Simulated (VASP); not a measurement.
# Si4Cl in VASP: single point with PBE

Aim: the single point of Si4Cl with PBE.

Program: VASP 6.6.1. These are calculated values, not measurements. Logs are shortened: lines on timing, memory, paths and dates and some standing lists are left out, and cuts for length are marked.

**1. The cell of the first run**

The cell holds a slab with vacuum, 10 atoms: a = 3.847 Å, b = 3.847 Å, c = 28.367 Å, α = 90.00°, β = 90.00°, γ = 120.00°.

**2. Single point, PBE**

Input file INCAR:

```
SYSTEM = Si4Cl
ALGO = Normal ; DIPOL = 0.5 0.5 0.500
EDIFF = 1E-6 ; ENCUT = 400
GGA = PE ; GGA_COMPAT = .FALSE.
IDIPOL = 3 ; ISIF = 2
ISMEAR = 0 ; LASPH = .TRUE.
LCHARG = .TRUE. ; LDIPOL = .TRUE.
LELF = .TRUE. ; LREAL = .FALSE.
LVACPOTAV = .TRUE. ; LVHAR = .TRUE.
LWAVE = .FALSE. ; NBANDS = 34
NELM = 120 ; NELMDL = -8
PREC = Accurate ; SIGMA = 0.03
```

Input file KPOINTS:

```
k-points
0
G
  9 9 1
  0 0 0
```

Input file POSCAR:

```
Si4Cl
1.0
    3.8466609236     -0.0000000289      0.0000000000
   -1.9233304368      3.3313060940      0.0000000000
    0.0000000000      0.0000000000     28.3675000000
Si Cl
8 2
Direct
    0.0000000000      0.0000000000      0.3192339367
    0.6666666667      0.3333333333      0.3467113959
    0.6666666667      0.3333333333      0.4302032427
    0.3333333333      0.6666666667      0.4583121598
    0.3333333333      0.6666666667      0.5416892645
    0.0000000000      0.0000000000      0.5697981633
    0.0000000000      0.0000000000      0.6532900576
    0.6666666667      0.3333333333      0.6807674821
    0.6666666667      0.3333333333      0.7539149026
    0.0000000000      0.0000000000      0.2460864453
```

Potentials or basis: VASP PAW PBE potentials, release 64 (Si, Cl).

Launch:

```bash
cat potpaw_PBE.64/Si/POTCAR potpaw_PBE.64/Cl/POTCAR > POTCAR
mpirun -np 1 vasp_std > vasp.out
```

OUTCAR:

```text
SYSTEM = Si4Cl
   EDIFF = 1E-6
   ENCUT = 400
   GGA = PE
   ISIF = 2
   ISMEAR = 0
   LASPH = .TRUE.
   LREAL = .FALSE.
   NELM = 120
   NELMDL = -8
   PREC = Accurate

 ion  position               nearest neighbor table
   1  0.000  0.000  0.319-  10 2.08   2 2.35   2 2.35   2 2.35
   2  0.667  0.333  0.347-   1 2.35   1 2.35   1 2.35   3 2.37
   3  0.667  0.333  0.430-   4 2.36   4 2.36   4 2.36   2 2.37
   4  0.333  0.667  0.458-   3 2.36   3 2.36   3 2.36   5 2.37
   5  0.333  0.667  0.542-   6 2.36   6 2.36   6 2.36   4 2.37
   6  0.000  0.000  0.570-   5 2.36   5 2.36   5 2.36   7 2.37
   7  0.000  0.000  0.653-   8 2.35   8 2.35   8 2.35   6 2.37
   8  0.667  0.333  0.681-   9 2.08   7 2.35   7 2.35   7 2.35
   9  0.667  0.333  0.754-   8 2.08
  10  0.000  0.000  0.246-   1 2.08

  LATTYP: Found a hexagonal cell.
 ALAT       =     3.8466609236
 C/A-ratio  =     7.3745777347

  Lattice vectors:

 A1 = (   3.8466609236,  -0.0000000289,   0.0000000000)
 A2 = (  -1.9233304368,   3.3313060940,   0.0000000000)
 A3 = (   0.0000000000,   0.0000000000,  28.3675000000)

Analysis of symmetry for initial positions (statically):
=====================================================================
 Subroutine PRICEL returns:
 Original cell was already a primitive cell.

 Routine SETGRP: Setting up the symmetry group for a
 hexagonal supercell.

 Subroutine GETGRP returns: Found 12 space group operations
 (whereof  6 operations were pure point group operations)
 out of a pool of 24 trial point group operations.

The static configuration has the point symmetry C_3v.
 The point group associated with its full space group is D_3d.

Analysis of symmetry for dynamics (positions and initial velocities):
=====================================================================
 Subroutine PRICEL returns:
 Original cell was already a primitive cell.

 Routine SETGRP: Setting up the symmetry group for a
 hexagonal supercell.

 Subroutine GETGRP returns: Found 12 space group operations
 (whereof  6 operations were pure point group operations)
 out of a pool of 24 trial point group operations.

The dynamic configuration has the point symmetry C_3v.
 The point group associated with its full space group is D_3d.

 Subroutine INISYM returns: Found 12 space group operations
 (whereof  6 operations are pure point group operations),
 and found     1 'primitive' translations

----------------------------------------------------------------------------------------

                                     Primitive cell

  volume of cell :     363.5126

  direct lattice vectors                    reciprocal lattice vectors
     3.846660924 -0.000000029  0.000000000     0.259965727  0.150091280  0.000000000
    -1.923330437  3.331306094  0.000000000     0.000000002  0.300182564  0.000000000
     0.000000000  0.000000000 28.367500000     0.000000000  0.000000000  0.035251608

  length of vectors
     3.846660924  3.846660924 28.367500000     0.300182564  0.300182564  0.035251608

  position of ions in fractional coordinates (direct lattice)
     0.000000000  0.000000000  0.319233937
     0.666666667  0.333333333  0.346711396
     0.666666667  0.333333333  0.430203243
     0.333333333  0.666666667  0.458312160
     0.333333333  0.666666667  0.541689265
     0.000000000  0.000000000  0.569798163
     0.000000000  0.000000000  0.653290058
     0.666666667  0.333333333  0.680767482
     0.666666667  0.333333333  0.753914903
     0.000000000  0.000000000  0.246086445

  ion indices of the primitive-cell ions
   primitive index   ion index
                 1           1
                 2           2
                 3           3
                 4           4
                 5           5
                 6           6
                 7           7
                 8           8
                 9           9
                10          10

----------------------------------------------------------------------------------------

 KPOINTS: k-points

Automatic generation of k-mesh.
 Grid dimensions read from file:
 generate k-points for:    9    9    1

 Generating k-lattice:

  Cartesian coordinates                     Fractional coordinates (reciprocal lattice)
     0.028885081  0.016676809  0.000000000     0.111111111  0.000000000  0.000000000
     0.000000000  0.033353618  0.000000000     0.000000000  0.111111111  0.000000000
     0.000000000  0.000000000  0.035251608     0.000000000  0.000000000  1.000000000

  Length of vectors
     0.033353618  0.033353618  0.035251608

  Shift w.r.t. Gamma in fractional coordinates (k-lattice)
     0.000000000  0.000000000  0.000000000

 Subroutine IBZKPT returns following result:
 ===========================================

 Found     12 irreducible k-points:

 Following reciprocal coordinates:
            Coordinates               Weight
  0.000000  0.000000  0.000000      1.000000
  0.111111 -0.000000  0.000000      6.000000
  0.222222  0.000000  0.000000      6.000000
  0.333333  0.000000  0.000000      6.000000
  0.444444  0.000000  0.000000      6.000000
  0.111111  0.111111  0.000000      6.000000
  0.222222  0.111111  0.000000     12.000000
  0.333333  0.111111  0.000000     12.000000
  0.444444  0.111111  0.000000      6.000000
  0.222222  0.222222  0.000000      6.000000
  0.333333  0.222222  0.000000     12.000000
  0.333333  0.333333  0.000000      2.000000
   k-points           NKPTS =     12   k-points in BZ     NKDIM =     12   number of bands    NBANDS=     34
   number of dos      NEDOS =    301   number of ions     NIONS =     10
   total plane-waves  NPLWV = 150528
   dimension x,y,z NGX =    28 NGY =   28 NGZ =  192
   dimension x,y,z NGXF=    56 NGYF=   56 NGZF=  384
   ions per type =               8   2
   NGX,Y,Z   is equivalent  to a cutoff of  12.10, 12.10, 11.25 a.u.
   NGXF,Y,Z  is equivalent  to a cutoff of  24.20, 24.20, 22.50 a.u.
 SYSTEM =  Si4Cl
   PREC   = accura    normal or accurate (medium, high low for compatibility)
   ISTART =      0    job   : 0-new  1-cont  2-samecut
   ICHARG =      2    charge: 1-file 2-atom 10-const
   ISPIN  =      1    spin polarized calculation?
   LNONCOLLINEAR =      F non collinear calculations
   LSORBIT =      F    spin-orbit coupling
   LASPH  =      T    aspherical Exc in radial PAW
   ENCUT  =  400.0 eV  29.40 Ry    5.42 a.u.   6.27  6.27 46.26*2*pi/ulx,y,z
   NELM   =    120;   NELMIN=  2; NELMDL= -8     # of ELM steps
   EDIFF  = 0.1E-05   stopping-criterion for ELM
   LREAL  =      F    real-space projection
   EDIFFG = 0.1E-04   stopping-criterion for IOM
   NSW    =      0    number of steps for IOM
   IBRION =     -1    ionic relax: 0-MD 1-quasi-New 2-CG
   NFREE  =      0    steps in history (QN), initial steepest desc. (CG)
   ISIF   =      2    stress and relaxation
   ISYM   =      2    0-nonsym 1-usesym 2-fastsym
   POTIM  = 0.5000    time-step for ionic-motion
   TEBEG  =    0.0;   TEEND  =   0.0 temperature during run
   PSTRESS=    0.0 pullay stress
   NELECT =      46.0000    total number of electrons
   NUPDOWN=      -1.0000    fix difference up-down
   EMIN   =  10.00;   EMAX   =-10.00  energy-range for DOS
   EFERMI =   0.00;   METHOD = LEGACY
   ISMEAR =     0;   SIGMA  =   0.03  broadening in eV -4-tet -1-fermi 0-gaus
   EFERMI_NEDOS =   21; number of points for ismear=-14 and -15
   IALGO  =     38    algorithm
   IMIX   =      4    mixing-type and parameters
     AMIX     =   0.40;   BMIX     =  1.00
     AMIX_MAG =   1.60;   BMIX_MAG =  1.00
  volume/ion in A,a.u.               =      36.35       245.31
  Fermi-wavevector in a.u.,A,eV,Ry     =   0.821904  1.553173  9.191085  0.675526
  Thomas-Fermi vector in A             =   1.933145
   LORBIT       =      0    0 simple, 1 ext, 2 COOP (PROOUT), +10 PAW based schemes
   GGA     = PE    functional components
   LHFCALC =     F    Hartree Fock is set to
   AEXX    =    0.0000 exact exchange contribution
   IVDW    =     0    specifies the selected vdW correction
   LEPSILON=     F    determine dielectric tensor
   LRPA    =     F    only Hartree local field effects (RPA)
 non-spin polarized calculation
 Gauss-broadening in eV      SIGMA  =   0.03
  energy-cutoff  :      400.00
  volume of cell :      363.51
 maximum number of plane-waves:      6633
 NGX is ok and might be reduce to    28
   NGX = 13   NGY = 13   NGZ = 93

 number of electron      45.9999997 magnetization

 dipolmoment           0.000000      0.000000     -0.000040 electrons x Angstroem

 Free energy of the ion-electron system (eV)
  ---------------------------------------------------
  ext. energy  EPLUGINS =         0.00000000
  ---------------------------------------------------
  free energy    TOTEN  =       -49.79342383 eV

  energy without entropy =      -49.79342383  energy(sigma->0) =      -49.79342383

 E-fermi :   0.5616     XC(G=0):  -5.7211

 val. band max:        0.3767686772   @ k =   0.0000   0.0000   0.0000
 cond. band min:       1.2509198435   @ k =   0.4444   0.0000   0.0000
 fundamental gap:      0.8741511663
 Fermi energy:         0.5615506427

 k-point     1 :       0.0000    0.0000    0.0000
  band No.  band energies     occupation
      1     -15.3795      2.00000
      2     -15.3789      2.00000
      3     -11.3313      2.00000
      4     -10.8141      2.00000
      5     -10.0978      2.00000
      6      -9.4724      2.00000
[... 26 lines left out ...]
     33       3.8110      0.00000
     34       3.8141      0.00000

 k-point     2 :       0.1111   -0.0000    0.0000
  band No.  band energies     occupation
      1     -15.3527      2.00000
      2     -15.3521      2.00000
      3     -11.1901      2.00000
      4     -10.6775      2.00000
      5      -9.9658      2.00000
      6      -9.3366      2.00000
[... 362 lines left out ...]
 k-point    12 :       0.3333    0.3333    0.0000
  band No.  band energies     occupation
      1     -15.1122      2.00000
      2     -15.1116      2.00000
      3      -8.2717      2.00000
      4      -8.2467      2.00000
      5      -8.2465      2.00000
      6      -7.3918      2.00000
[... 26 lines left out ...]
     33       6.3712      0.00000
     34       6.4140      0.00000

------------------------ aborting loop because EDIFF is reached ----------------------------------------

  FORCE on cell =-STRESS in cart. coord.  units (eV):
  Direction    XX          YY          ZZ          XY          YZ          ZX
  --------------------------------------------------------------------------------------
  -------------------------------------------------------------------------------------
  Total        1.9817123      1.9817123     -0.2772729     -0.0000000      0.0000000      0.0000000
  in kB        8.7343718      8.7343718     -1.2220769     -0.0000000      0.0000000      0.0000000
  external PRESSURE =       5.4155556 kB  Pullay stress =       0.0000000 kB

 VOLUME and BASIS-vectors are now :
 -----------------------------------------------------------------------------
  energy-cutoff  :      400.00
  volume of cell :      363.51
      direct lattice vectors                 reciprocal lattice vectors
     3.846660924 -0.000000029  0.000000000     0.259965727  0.150091280  0.000000000
    -1.923330437  3.331306094  0.000000000     0.000000002  0.300182564  0.000000000
     0.000000000  0.000000000 28.367500000     0.000000000  0.000000000  0.035251608

 POSITION                                       TOTAL-FORCE (eV/Angst)
 -----------------------------------------------------------------------------------
      0.00000      0.00000      9.05587        -0.000000     -0.000000     -0.037652
      1.92333      1.11044      9.83534         0.000000     -0.000000      0.000694
      1.92333      1.11044     12.20379        -0.000000      0.000000     -0.000455
      0.00000      2.22087     13.00117        -0.000000      0.000000     -0.000368
      0.00000      2.22087     15.36637        -0.000000     -0.000000      0.000368
      0.00000      0.00000     16.16375         0.000000     -0.000000      0.000455
      0.00000      0.00000     18.53221         0.000000     -0.000000     -0.000694
      1.92333      1.11044     19.31167         0.000000      0.000000      0.037652
      1.92333      1.11044     21.38668        -0.000000     -0.000000     -0.041568
      0.00000      0.00000      6.98086         0.000000      0.000000      0.041568
 -----------------------------------------------------------------------------------
    total drift:                               -0.000000      0.000000     -0.001832

  FREE ENERGIE OF THE ION-ELECTRON SYSTEM (eV)
  ---------------------------------------------------
  free  energy   TOTEN  =       -49.7934238300 eV

  energy  without entropy=      -49.7934238300  energy(sigma->0) =      -49.79342383

 vacuum level on the upper side and lower side of the slab         6.060         6.061
```

Wall time 3.8 min (1 thread of Intel Xeon 8481C, shared host); peak memory 0.41 GiB.

Results:

```
Free energy            : -49.7934 eV
Largest force          : 0.042 eV/Å
Band gap on the k mesh : 0.87 eV (least direct gap 1.60 eV)
```

Forces on the atoms (eV/Å):
```
Si   0.000  0.000 -0.038
Si   0.000  0.000  0.001
Si   0.000  0.000  0.000
Si   0.000  0.000  0.000
Si   0.000  0.000  0.000
Si   0.000  0.000  0.000
Si   0.000  0.000 -0.001
Si   0.000  0.000  0.038
Cl   0.000  0.000 -0.042
Cl   0.000  0.000  0.042
```
